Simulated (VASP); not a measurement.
# MoS2 in VASP: relaxation of the atoms with LDA

Aim: the relaxation of the atoms of MoS2 with LDA.

Everything below comes from runs of VASP 6.6.1. Logs are shortened: lines on timing, memory, paths and dates and some standing lists are left out, and cuts for length are marked.

## Step 1: The cell of the first run

The cell holds a slab with vacuum, 6 atoms: a = 3.155 Å, b = 3.155 Å, c = 28.000 Å, α = 90.00°, β = 90.00°, γ = 120.00°.

## Step 2: Relaxation of the atoms, LDA

The input, INCAR:

```
SYSTEM = MoS2
PREC     = Accurate       ! precision mode
ENCUT    = 520            ! plane-wave cutoff, eV
EDIFF    = 1E-6           ! SCF threshold, eV
ISMEAR   = 0              ! smearing method
SIGMA    = 0.01           ! smearing width, eV
LREAL    = .False.        ! projectors in reciprocal space
LASPH    = .True.         ! aspherical terms in the spheres
NELM     = 100            ! most SCF steps
ALGO     = Normal         ! electronic algorithm
ISIF     = 2              ! what is computed and relaxed
LWAVE    = .False.        ! write WAVECAR
LCHARG   = .False.        ! write CHGCAR
IBRION   = 2              ! ionic algorithm
NSW      = 80             ! ionic steps
EDIFFG   = -5E-4          ! ionic threshold
KPAR     = 4
```

The input, KPOINTS:

```
regular mesh
0
Gamma
  12 12 1
  0 0 0
```

The input, POSCAR:

```
MoS2
1.0
    3.1550000000      0.0000000000      0.0000000000
   -1.5775000000      2.7323101489      0.0000000000
    0.0000000000      0.0000000000     28.0000000000
Mo S
2 4
Direct
    0.3333333333      0.6666666667      0.3901785714
    0.6666666667      0.3333333333      0.6098214286
    0.6666666667      0.3333333333      0.4460714286
    0.6666666667      0.3333333333      0.3342857143
    0.3333333333      0.6666666667      0.6657142857
    0.3333333333      0.6666666667      0.5539285714
```

Potentials or basis: VASP PAW LDA potentials, release 64 (Mo_sv, S).

Started as:

```console
$ cat potpaw_LDA.64/Mo_sv/POTCAR potpaw_LDA.64/S/POTCAR > POTCAR
$ mpirun -np 4 vasp_std > vasp.out
```

OUTCAR:

```text
SYSTEM = MoS2
   PREC = Accurate
   ENCUT = 520
   EDIFF = 1E-6
   ISMEAR = 0
   LREAL = .False.
   LASPH = .True.
   NELM = 100
   ISIF = 2
   IBRION = 2
   NSW = 80
   EDIFFG = -5E-4

 ion  position               nearest neighbor table
   1  0.333  0.667  0.390-   4 2.40   4 2.40   4 2.40   3 2.40   3 2.40   3 2.40
   2  0.667  0.333  0.610-   5 2.40   5 2.40   5 2.40   6 2.40   6 2.40   6 2.40
   3  0.667  0.333  0.446-   1 2.40   1 2.40   1 2.40
   4  0.667  0.333  0.334-   1 2.40   1 2.40   1 2.40
   5  0.333  0.667  0.666-   2 2.40   2 2.40   2 2.40
   6  0.333  0.667  0.554-   2 2.40   2 2.40   2 2.40

  LATTYP: Found a hexagonal cell.
 ALAT       =     3.1550000000
 C/A-ratio  =     8.8748019017

  Lattice vectors:

 A1 = (   3.1550000000,   0.0000000000,   0.0000000000)
 A2 = (  -1.5775000000,   2.7323101489,   0.0000000000)
 A3 = (   0.0000000000,   0.0000000000,  28.0000000000)

Analysis of symmetry for initial positions (statically):
=====================================================================
 Subroutine PRICEL returns:
 Original cell was already a primitive cell.

 Routine SETGRP: Setting up the symmetry group for a
 hexagonal supercell.

 Subroutine GETGRP returns: Found 12 space group operations
 (whereof 12 operations were pure point group operations)
 out of a pool of 24 trial point group operations.

The static configuration has the point symmetry D_3d.

Analysis of symmetry for dynamics (positions and initial velocities):
=====================================================================
 Subroutine PRICEL returns:
 Original cell was already a primitive cell.

 Routine SETGRP: Setting up the symmetry group for a
 hexagonal supercell.

 Subroutine GETGRP returns: Found 12 space group operations
 (whereof 12 operations were pure point group operations)
 out of a pool of 24 trial point group operations.

The dynamic configuration has the point symmetry D_3d.

 Subroutine INISYM returns: Found 12 space group operations
 (whereof 12 operations are pure point group operations),
 and found     1 'primitive' translations

----------------------------------------------------------------------------------------

                                     Primitive cell

  volume of cell :     241.3723

  direct lattice vectors                    reciprocal lattice vectors
     3.155000000  0.000000000  0.000000000     0.316957211  0.182995331  0.000000000
    -1.577500000  2.732310149  0.000000000     0.000000000  0.365990662  0.000000000
     0.000000000  0.000000000 28.000000000     0.000000000  0.000000000  0.035714286

[... 91 lines left out ...]
   ISIF   =      2    stress and relaxation
   ISYM   =      2    0-nonsym 1-usesym 2-fastsym
   POTIM  = 0.5000    time-step for ionic-motion
   TEBEG  =    0.0;   TEEND  =   0.0 temperature during run
   PSTRESS=    0.0 pullay stress
   NELECT =      52.0000    total number of electrons
   NUPDOWN=      -1.0000    fix difference up-down
   EMIN   =  10.00;   EMAX   =-10.00  energy-range for DOS
   EFERMI =   0.00;   METHOD = LEGACY
   ISMEAR =     0;   SIGMA  =   0.01  broadening in eV -4-tet -1-fermi 0-gaus
   EFERMI_NEDOS =   21; number of points for ismear=-14 and -15
   IALGO  =     38    algorithm
   IMIX   =      4    mixing-type and parameters
     AMIX     =   0.40;   BMIX     =  1.00
     AMIX_MAG =   1.60;   BMIX_MAG =  1.00
  volume/ion in A,a.u.               =      40.23       271.48
  Fermi-wavevector in a.u.,A,eV,Ry     =   0.981402  1.854580 13.104442  0.963149
  Thomas-Fermi vector in A             =   2.112406
   LORBIT       =      0    0 simple, 1 ext, 2 COOP (PROOUT), +10 PAW based schemes
   GGA     = CA    functional components
   LHFCALC =     F    Hartree Fock is set to
   AEXX    =    0.0000 exact exchange contribution
   IVDW    =     0    specifies the selected vdW correction
   LEPSILON=     F    determine dielectric tensor
   LRPA    =     F    only Hartree local field effects (RPA)
 conjugate gradient relaxation of ions
 non-spin polarized calculation
 Gauss-broadening in eV      SIGMA  =   0.01
  energy-cutoff  :      520.00
  volume of cell :      241.37
 maximum number of plane-waves:      6536
 NGX is ok and might be reduce to    24

--------------------------------------- Ionic step        1  -------------------------------------------

 number of electron      52.0000002 magnetization

 Free energy of the ion-electron system (eV)
  ---------------------------------------------------
  ext. energy  EPLUGINS =         0.00000000
  ---------------------------------------------------
  free energy    TOTEN  =       -48.80470800 eV

  energy without entropy =      -48.80470800  energy(sigma->0) =      -48.80470800

------------------------ aborting loop because EDIFF is reached ----------------------------------------

  FORCE on cell =-STRESS in cart. coord.  units (eV):
  Direction    XX          YY          ZZ          XY          YZ          ZX
  --------------------------------------------------------------------------------------
  -------------------------------------------------------------------------------------
  Total       -2.9084275     -2.9084275     -2.9130881      0.0000000      0.0000000      0.0000000
  in kB      -19.3055171    -19.3055171    -19.3364527      0.0000000      0.0000000      0.0000000
  external PRESSURE =     -19.3158289 kB  Pullay stress =       0.0000000 kB
[... 101 lines left out ...]
  FREE ENERGIE OF THE ION-ELECTRON SYSTEM (eV)
  ---------------------------------------------------
  free  energy   TOTEN  =       -48.8227914260 eV

  energy  without entropy=      -48.8227914260  energy(sigma->0) =      -48.82279143

[... ionic steps 4 to 35 ...]

--------------------------------------- Ionic step       36  -------------------------------------------

 number of electron      52.0000003 magnetization

------------------------ aborting loop because EDIFF is reached ----------------------------------------
[... 75 lines left out ...]
--------------------------------------- Ionic step       38  -------------------------------------------

 number of electron      52.0000003 magnetization

 Free energy of the ion-electron system (eV)
  ---------------------------------------------------
  ext. energy  EPLUGINS =         0.00000000
  ---------------------------------------------------
  free energy    TOTEN  =       -48.82686891 eV

  energy without entropy =      -48.82686891  energy(sigma->0) =      -48.82686891

 E-fermi :   0.2497     XC(G=0):  -5.2262

 val. band max:        0.1388473905   @ k =   0.0000   0.0000   0.0000
 cond. band min:       1.2261969045   @ k =   0.3333   0.3333   0.0000
 fundamental gap:      1.0873495140
 Fermi energy:         0.2496690680

 k-point     1 :       0.0000    0.0000    0.0000
  band No.  band energies     occupation
      1     -60.9273      2.00000
      2     -60.9273      2.00000
      3     -35.2973      2.00000
      4     -35.2973      2.00000
      5     -35.0493      2.00000
      6     -35.0493      2.00000
[... 668 lines left out ...]
  FREE ENERGIE OF THE ION-ELECTRON SYSTEM (eV)
  ---------------------------------------------------
  free  energy   TOTEN  =       -48.8268689090 eV

  energy  without entropy=      -48.8268689090  energy(sigma->0) =      -48.82686891

 reached required accuracy - stopping structural energy minimisation
```

CONTCAR:

```text
MoS2
   1.00000000000000
     3.1549999999999998    0.0000000000000000    0.0000000000000000
    -1.5774999999999999    2.7323101488999999    0.0000000000000000
     0.0000000000000000    0.0000000000000000   28.0000000000000000
  Mo              S
     2     4
Direct
     0.3333333332999970    0.6666666667000030    0.3926747141615529
     0.6666666667000030    0.3333333332999970    0.6073252858384472
     0.6666666667000030    0.3333333332999970    0.4478182953195164
     0.6666666667000030    0.3333333332999970    0.3376400200807773
     0.3333333332999970    0.6666666667000030    0.6623599799192227
     0.3333333332999970    0.6666666667000030    0.5521817046804836

  0.00000000E+00  0.00000000E+00  0.00000000E+00
  0.00000000E+00  0.00000000E+00  0.00000000E+00
  0.00000000E+00  0.00000000E+00  0.00000000E+00
  0.00000000E+00  0.00000000E+00  0.00000000E+00
  0.00000000E+00  0.00000000E+00  0.00000000E+00
  0.00000000E+00  0.00000000E+00  0.00000000E+00
```

Run time: 9 min. Hardware: 4 MPI ranks of Oxide Virtual Turin-like, shared host; peak memory 0.32 GiB.

Results:

* Free energy: -48.8269 eV
* Energy gained by relaxing: 3.7 meV/atom
* Ionic steps: 38
* Band gap on the k mesh: 1.09 eV (least direct gap 1.69 eV)

Step by step:
| step | energy change (eV) | largest force (eV/Å) | pressure (GPa) |
| --- | --- | --- | --- |
| 1 | 0.0000 | 0.4534 | -1.93 |
| 2 | -0.0180 | 0.0814 | -1.05 |
| 3 | -0.0181 | 0.0894 | -0.99 |
| 4 | -0.0181 | 0.0741 | -0.96 |
| 5 | -0.0183 | 0.0226 | -0.97 |
| 6 | -0.0184 | 0.0218 | -0.97 |
| 7 | -0.0186 | 0.0214 | -0.97 |
| 8 | -0.0191 | 0.0207 | -0.97 |
| 9 | -0.0199 | 0.0224 | -0.96 |
| 10 | -0.0212 | 0.0263 | -0.95 |
| 11 | -0.0220 | 0.0353 | -0.92 |
| 12 | -0.0221 | 0.0327 | -0.93 |
| 13 | -0.0207 | 0.1923 | -0.75 |
| 14 | -0.0221 | 0.0135 | -0.91 |
| 15 | -0.0220 | 0.0515 | -0.80 |
| 16 | -0.0222 | 0.0030 | -0.88 |
| 17 | -0.0222 | 0.0018 | -0.88 |
| 18 | -0.0222 | 0.0023 | -0.88 |
| 19 | -0.0222 | 0.0056 | -0.89 |
| 20 | -0.0222 | 0.0019 | -0.88 |
| 21 | -0.0222 | 0.0019 | -0.88 |
| 22 | -0.0222 | 0.0015 | -0.88 |
| 23 | -0.0222 | 0.0022 | -0.89 |
| 24 | -0.0222 | 0.0020 | -0.89 |
| 25 | -0.0222 | 0.0017 | -0.89 |
| 26 | -0.0222 | 0.0027 | -0.89 |
| 27 | -0.0222 | 0.0046 | -0.89 |
| 28 | -0.0222 | 0.0066 | -0.88 |
| 29 | -0.0222 | 0.0061 | -0.88 |
| 30 | -0.0222 | 0.0055 | -0.88 |
| 31 | -0.0222 | 0.0046 | -0.88 |
| 32 | -0.0222 | 0.0026 | -0.88 |
| 33 | -0.0222 | 0.0043 | -0.88 |
| 34 | -0.0222 | 0.0023 | -0.88 |
| 35 | -0.0222 | 0.0011 | -0.88 |
| 36 | -0.0222 | 0.0012 | -0.88 |
| 37 | -0.0222 | 0.0006 | -0.88 |
| 38 | -0.0222 | 0.0003 | -0.88 |

Final structure:
```cif
data_structure
_symmetry_space_group_name_H-M 'P 1'
_symmetry_Int_Tables_number 1
_cell_length_a 3.1550
_cell_length_b 3.1550
_cell_length_c 28.0000
_cell_angle_alpha 90.000
_cell_angle_beta 90.000
_cell_angle_gamma 120.000
_cell_volume 241.37
loop_
_atom_site_label
_atom_site_type_symbol
_atom_site_fract_x
_atom_site_fract_y
_atom_site_fract_z
_atom_site_occupancy
Mo1 Mo 0.33333 0.66667 0.39267 1
Mo2 Mo 0.66667 0.33333 0.60733 1
S1 S 0.66667 0.33333 0.44782 1
S2 S 0.66667 0.33333 0.33764 1
S3 S 0.33333 0.66667 0.66236 1
S4 S 0.33333 0.66667 0.55218 1
```

Levels at points of the mesh, in eV from the valence-band top:
| k point | band 24 | band 25 | band 26 | band 27 | band 28 | band 29 |
| --- | --- | --- | --- | --- | --- | --- |
| (0.00, 0.00, 0.00) | -1.80 | -0.80 | 0.00 | 2.21 | 2.21 | 2.24 |
| (0.50, 0.00, 0.00) | -1.51 | -1.30 | -1.22 | 1.69 | 1.72 | 2.17 |

Caveat: there is no dipole correction, which matters where the two faces differ.
